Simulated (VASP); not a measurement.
# CuGe4 in VASP: a series of runs

Runs on CuGe4. Level: PBE. Tasks: single point.

All numbers are computed with VASP 6.6.1; they aren't measurements. Logs are shortened: lines on timing, memory, paths and dates and some standing lists are left out, and cuts for length are marked.

### 1 The cell of the first run

The cell holds a slab with vacuum, 5 atoms: a = 4.074 Å, b = 4.074 Å, c = 19.856 Å, α = 90.00°, β = 90.00°, γ = 90.00°.

### 2 Single point, PBE

Contents of INCAR:

```
SYSTEM = CuGe4
PREC = Accurate
ENCUT = 520
EDIFF = 1E-6
ISMEAR = 0
SIGMA = 0.1
LREAL = .FALSE.
LASPH = .TRUE.
NELM = 80
ALGO = Normal
ISIF = 2
LWAVE = .FALSE.
LCHARG = .FALSE.
LDIPOL = .TRUE.
IDIPOL = 3
DIPOL = 0.5 0.5 0.354
GGA = PE
NBANDS = 42
```

Contents of KPOINTS:

```
regular mesh
0
G
  7 7 1
  0 0 0
```

Contents of POSCAR:

```
CuGe4
1.0
    4.0740542205      0.0000000000      0.0000000000
    0.0000000000      4.0740542205      0.0000000000
    0.0000000000      0.0000000000     19.8557568590
Ge Cu
4 1
Direct
    0.0000000000      0.5000000000      0.2014529100
    0.0000000000      0.0000000000      0.2739958855
    0.5000000000      0.0000000000      0.3493666156
    0.5000000000      0.5000000000      0.4208228837
    0.5000000000      0.7500000000      0.5223424402
```

Potentials or basis: VASP PAW PBE potentials, release 64 (Ge_d, Cu).

On the command line:

```bash
cat potpaw_PBE.64/Ge_d/POTCAR potpaw_PBE.64/Cu/POTCAR > POTCAR
mpirun -np 1 vasp_std > vasp.out
```

OUTCAR:

```text
SYSTEM = CuGe4
   PREC = Accurate
   ENCUT = 520
   EDIFF = 1E-6
   ISMEAR = 0
   LREAL = .FALSE.
   LASPH = .TRUE.
   NELM = 80
   ISIF = 2
   GGA = PE

 ion  position               nearest neighbor table
   1  0.000  0.500  0.201-   2 2.49   2 2.49
   2  0.000  0.000  0.274-   1 2.49   1 2.49   3 2.53   3 2.53
   3  0.500  0.000  0.349-   4 2.48   4 2.48   2 2.53   2 2.53
   4  0.500  0.500  0.421-   5 2.26   3 2.48   3 2.48
   5  0.500  0.750  0.522-   4 2.26

  LATTYP: Found a simple tetragonal cell.
 ALAT       =     4.0740542205
 C/A-ratio  =     4.8737095248

  Lattice vectors:

 A1 = (   4.0740542205,   0.0000000000,   0.0000000000)
 A2 = (   0.0000000000,   4.0740542205,   0.0000000000)
 A3 = (   0.0000000000,   0.0000000000,  19.8557568590)

Analysis of symmetry for initial positions (statically):
=====================================================================
 Subroutine PRICEL returns:
 Original cell was already a primitive cell.

 Routine SETGRP: Setting up the symmetry group for a
 simple tetragonal supercell.

 Subroutine GETGRP returns: Found  2 space group operations
 (whereof  2 operations were pure point group operations)
 out of a pool of 16 trial point group operations.

The static configuration has the point symmetry C_1h.

Analysis of symmetry for dynamics (positions and initial velocities):
=====================================================================
 Subroutine PRICEL returns:
 Original cell was already a primitive cell.

 Routine SETGRP: Setting up the symmetry group for a
 simple tetragonal supercell.

 Subroutine GETGRP returns: Found  2 space group operations
 (whereof  2 operations were pure point group operations)
 out of a pool of 16 trial point group operations.

The dynamic configuration has the point symmetry C_1h.

 Subroutine INISYM returns: Found  2 space group operations
 (whereof  2 operations are pure point group operations),
 and found     1 'primitive' translations

----------------------------------------------------------------------------------------

                                     Primitive cell

  volume of cell :     329.5642

  direct lattice vectors                    reciprocal lattice vectors
     4.074054220  0.000000000  0.000000000     0.245455742  0.000000000  0.000000000
     0.000000000  4.074054220  0.000000000     0.000000000  0.245455742  0.000000000
     0.000000000  0.000000000 19.855756859     0.000000000  0.000000000  0.050363228

  length of vectors
[... 88 lines left out ...]
   TEBEG  =    0.0;   TEEND  =   0.0 temperature during run
   PSTRESS=    0.0 pullay stress
   NELECT =      67.0000    total number of electrons
   NUPDOWN=      -1.0000    fix difference up-down
   EMIN   =  10.00;   EMAX   =-10.00  energy-range for DOS
   EFERMI =   0.00;   METHOD = LEGACY
   ISMEAR =     0;   SIGMA  =   0.10  broadening in eV -4-tet -1-fermi 0-gaus
   EFERMI_NEDOS =   21; number of points for ismear=-14 and -15
   IALGO  =     38    algorithm
   IMIX   =      4    mixing-type and parameters
     AMIX     =   0.40;   BMIX     =  1.00
     AMIX_MAG =   1.60;   BMIX_MAG =  1.00
  volume/ion in A,a.u.               =      65.91       444.80
  Fermi-wavevector in a.u.,A,eV,Ry     =   0.962616  1.819080 12.607561  0.926630
  Thomas-Fermi vector in A             =   2.092090
   LORBIT       =      0    0 simple, 1 ext, 2 COOP (PROOUT), +10 PAW based schemes
   GGA     = PE    functional components
   LHFCALC =     F    Hartree Fock is set to
   AEXX    =    0.0000 exact exchange contribution
   IVDW    =     0    specifies the selected vdW correction
   LEPSILON=     F    determine dielectric tensor
   LRPA    =     F    only Hartree local field effects (RPA)
 non-spin polarized calculation
 Gauss-broadening in eV      SIGMA  =   0.10
  energy-cutoff  :      520.00
  volume of cell :      329.56
 maximum number of plane-waves:      8917
   NGX = 15   NGY = 15   NGZ = 73

 dipolmoment           0.000000      0.000000      0.093238 electrons x Angstroem

 number of electron      66.9999924 magnetization

 dipolmoment           0.000000      0.000000     -0.120780 electrons x Angstroem

 Free energy of the ion-electron system (eV)
  ---------------------------------------------------
  ext. energy  EPLUGINS =         0.00000000
  ---------------------------------------------------
  free energy    TOTEN  =       -17.75257433 eV

  energy without entropy =      -17.74707148  energy(sigma->0) =      -17.74982290

 E-fermi :  -1.3370     XC(G=0):  -4.4170

 val. band max:       -1.4344377660   @ k =   0.4286   0.1429   0.0000
 cond. band min:      -1.2809013344   @ k =   0.2857   0.2857   0.0000
 fundamental gap:      0.1535364316
 Fermi energy:        -1.3369820822

 k-point     1 :       0.0000    0.0000    0.0000
  band No.  band energies     occupation
      1     -25.9973      2.00000
      2     -25.9627      2.00000
      3     -25.9461      2.00000
      4     -25.9311      2.00000
      5     -25.8833      2.00000
      6     -25.8198      2.00000
[... 709 lines left out ...]
     41       3.5345      0.00000
     42       3.6172      0.00000

------------------------ aborting loop because EDIFF is reached ----------------------------------------

 vacuum level on the upper side and lower side of the slab       (xc-potential included)        -0.775         0.486

  FORCE on cell =-STRESS in cart. coord.  units (eV):
  Direction    XX          YY          ZZ          XY          YZ          ZX
  --------------------------------------------------------------------------------------
  -------------------------------------------------------------------------------------
  Total       -3.1479594     -0.4958251     -0.0301983      0.0000000     -0.2941505      0.0000000
  in kB      -15.3038128     -2.4104552     -0.1468093      0.0000000     -1.4300132      0.0000000
  external PRESSURE =      -5.9536924 kB  Pullay stress =       0.0000000 kB

 VOLUME and BASIS-vectors are now :
 -----------------------------------------------------------------------------
  energy-cutoff  :      520.00
  volume of cell :      329.56
      direct lattice vectors                 reciprocal lattice vectors
     4.074054220  0.000000000  0.000000000     0.245455742  0.000000000  0.000000000
     0.000000000  4.074054220  0.000000000     0.000000000  0.245455742  0.000000000
     0.000000000  0.000000000 19.855756859     0.000000000  0.000000000  0.050363228

 POSITION                                       TOTAL-FORCE (eV/Angst)
 -----------------------------------------------------------------------------------
      0.00000      2.03703      4.00000         0.000000      0.043020     -0.090375
      0.00000      0.00000      5.44040         0.000000      0.102071      0.129544
      2.03703      0.00000      6.93694         0.000000     -0.166250      0.044101
      2.03703      2.03703      8.35576         0.000000      0.043201     -0.108805
      2.03703      3.05554     10.37150         0.000000     -0.022042      0.025535
 -----------------------------------------------------------------------------------
    total drift:                                0.000000     -0.000001      0.003651

  FREE ENERGIE OF THE ION-ELECTRON SYSTEM (eV)
  ---------------------------------------------------
  free  energy   TOTEN  =       -17.7525743263 eV

  energy  without entropy=      -17.7470714799  energy(sigma->0) =      -17.74982290

 vacuum level on the upper side and lower side of the slab         2.112         3.430
```

stdout:

```text
POSCAR found type information on POSCAR GeCu
 POSCAR found :  2 types and       5 ions
 scaLAPACK will be used
 LDA part: xc-table for (Slater+PW92), standard interpolation
 POSCAR, INCAR and KPOINTS ok, starting setup
 FFT: planning ... GRIDC
 FFT: planning ... GRID_SOFT
 FFT: planning ... GRID
 WAVECAR not read
 entering main loop
```

It took 8.2 min on 1 thread of AMD EPYC 7R43 (Zen 3), shared host; peak memory 0.41 GiB.

What came out:

```
Free energy            : -17.7526 eV
Largest force          : 0.172 eV/Å
Band gap on the k mesh : zero (an odd number of electrons rules out a gap without spin polarisation)
```

Forces on the atoms (eV/Å):
```
Ge   0.000  0.043 -0.090
Ge   0.000  0.102  0.130
Ge   0.000 -0.166  0.044
Ge   0.000  0.043 -0.109
Cu   0.000 -0.022  0.026
```

Levels at points of the mesh, in eV from the Fermi level:
| k point | band 30 | band 31 | band 32 | band 33 | band 34 | band 35 | band 36 | band 37 |
| --- | --- | --- | --- | --- | --- | --- | --- | --- |
| (0.00, 0.00, 0.00) | -1.80 | -1.60 | -1.29 | -0.45 | 0.85 | 1.08 | 1.59 | 1.89 |

Caveat: an odd number of electrons without spin polarisation forces a metal; a magnetic or distorted state may lie lower.

### 3 Single point, PBE

Contents of INCAR:

```
SYSTEM = CuGe4
ALGO     = Normal         ! electronic algorithm
DIPOL    = 0.5 0.5 0.353
EDIFF    = 1E-7           ! SCF threshold, eV
ENCUT    = 520            ! plane-wave cutoff, eV
GGA      = PE             ! functional
IDIPOL   = 3            
ISIF     = 2              ! what is computed and relaxed
ISMEAR   = 0              ! smearing method
LASPH    = .TRUE.         ! aspherical terms in the spheres
LCHARG   = .FALSE.        ! write CHGCAR
LDIPOL   = .TRUE.       
LREAL    = .FALSE.        ! projectors in reciprocal space
LWAVE    = .FALSE.        ! write WAVECAR
NBANDS   = 42             ! bands
NELM     = 60             ! most SCF steps
PREC     = Accurate       ! precision mode
SIGMA    = 0.1            ! smearing width, eV
```

Contents of KPOINTS:

```
k-points
0
G
  7 7 1
  0 0 0
```

Changes to POSCAR since step 2:

```diff
@@ -12,2 +12,2 @@
     0.5000000000      0.5000000000      0.4208228837
-    0.5000000000      0.7500000000      0.5223424402
+    0.7500000000      0.5000000000      0.5211896660
```

Potentials or basis: VASP PAW PBE potentials, release 64 (Ge_d, Cu).

On the command line:

```bash
cat potpaw_PBE.64/Ge_d/POTCAR potpaw_PBE.64/Cu/POTCAR > POTCAR
mpirun -np 1 vasp_std > vasp.out
```

OUTCAR:

```text
SYSTEM = CuGe4
   EDIFF = 1E-7
   ENCUT = 520
   GGA = PE
   ISIF = 2
   ISMEAR = 0
   LASPH = .TRUE.
   LREAL = .FALSE.
   NELM = 60
   PREC = Accurate

 ion  position               nearest neighbor table
   1  0.000  0.500  0.201-   2 2.49   2 2.49
   2  0.000  0.000  0.274-   1 2.49   1 2.49   3 2.53   3 2.53
   3  0.500  0.000  0.349-   4 2.48   4 2.48   2 2.53   2 2.53
   4  0.500  0.500  0.421-   5 2.24   3 2.48   3 2.48
   5  0.750  0.500  0.521-   4 2.24

  LATTYP: Found a simple tetragonal cell.
 ALAT       =     4.0740542205
 C/A-ratio  =     4.8737095248

  Lattice vectors:

[... 913 lines left out ...]
  -------------------------------------------------------------------------------------
  Total       -3.1318111     -0.1630817     -0.1466442      0.0000000      0.0000000      0.9135235
  in kB      -15.2253078     -0.7928223     -0.7129114      0.0000000      0.0000000      4.4410967
  external PRESSURE =      -5.5770138 kB  Pullay stress =       0.0000000 kB

 VOLUME and BASIS-vectors are now :
 -----------------------------------------------------------------------------
  energy-cutoff  :      520.00
  volume of cell :      329.56
      direct lattice vectors                 reciprocal lattice vectors
     4.074054220  0.000000000  0.000000000     0.245455742  0.000000000  0.000000000
     0.000000000  4.074054220  0.000000000     0.000000000  0.245455742  0.000000000
     0.000000000  0.000000000 19.855756859     0.000000000  0.000000000  0.050363228

 POSITION                                       TOTAL-FORCE (eV/Angst)
 -----------------------------------------------------------------------------------
      0.00000      2.03703      4.00000        -0.077082      0.000000     -0.135120
      0.00000      0.00000      5.44040         0.139777      0.000000      0.214714
      2.03703      0.00000      6.93694        -0.100372      0.000000      0.110234
      2.03703      2.03703      8.35576        -0.385515      0.000000     -0.225973
      3.05554      2.03703     10.34862         0.423191      0.000000      0.036146
 -----------------------------------------------------------------------------------
    total drift:                               -0.000003      0.000000      0.002098

  FREE ENERGIE OF THE ION-ELECTRON SYSTEM (eV)
  ---------------------------------------------------
  free  energy   TOTEN  =       -17.9551979853 eV

  energy  without entropy=      -17.9474873960  energy(sigma->0) =      -17.95134269

 vacuum level on the upper side and lower side of the slab         1.986         3.490
```

OSZICAR:

```text
N       E                     dE             d eps       ncg     rms          rms(c)
DAV:   1     0.597962312629E+03    0.59796E+03   -0.33334E+04  1620   0.254E+03
DAV:   2     0.836561817310E+02   -0.51431E+03   -0.50175E+03  1440   0.682E+02
[... 19 lines left out ...]
DAV:  22    -0.179551853760E+02   -0.15230E-04   -0.72710E-07  1378   0.106E-02    0.777E-04
DAV:  23    -0.179551943533E+02   -0.89773E-05   -0.48056E-07  1018   0.876E-03    0.546E-04
DAV:  24    -0.179551963763E+02   -0.20229E-05   -0.11943E-07  1044   0.484E-03    0.299E-04
DAV:  25    -0.179551977811E+02   -0.14049E-05   -0.16443E-07   940   0.681E-03    0.187E-04
DAV:  26    -0.179551979352E+02   -0.15407E-06   -0.35207E-08  1012   0.198E-03    0.118E-04
DAV:  27    -0.179551979853E+02   -0.50093E-07   -0.16919E-08   960   0.157E-03
   1 F= -.17955198E+02 E0= -.17951343E+02  d E =-.771059E-02
```

It took 8.5 min on 1 thread of AMD EPYC 7R43 (Zen 3), shared host; peak memory 0.41 GiB.

What came out:

```
Free energy            : -17.9552 eV
Largest force          : 0.447 eV/Å
Band gap on the k mesh : zero (an odd number of electrons rules out a gap without spin polarisation)
```

Forces in eV/Å, atoms in the order of the input:
```
Ge  -0.077  0.000 -0.135
Ge   0.140  0.000  0.215
Ge  -0.100  0.000  0.110
Ge  -0.386  0.000 -0.226
Cu   0.423  0.000  0.036
```

Levels at points of the mesh, in eV from the Fermi level:
| k point | band 30 | band 31 | band 32 | band 33 | band 34 | band 35 | band 36 | band 37 |
| --- | --- | --- | --- | --- | --- | --- | --- | --- |
| (0.00, 0.00, 0.00) | -1.68 | -1.53 | -1.17 | -0.39 | 0.91 | 1.18 | 1.77 | 1.98 |

Caveat: an odd number of electrons without spin polarisation forces a metal; a magnetic or distorted state may lie lower.

The gap in the log of VASP goes by the Fermi energy; the results here count the filled bands.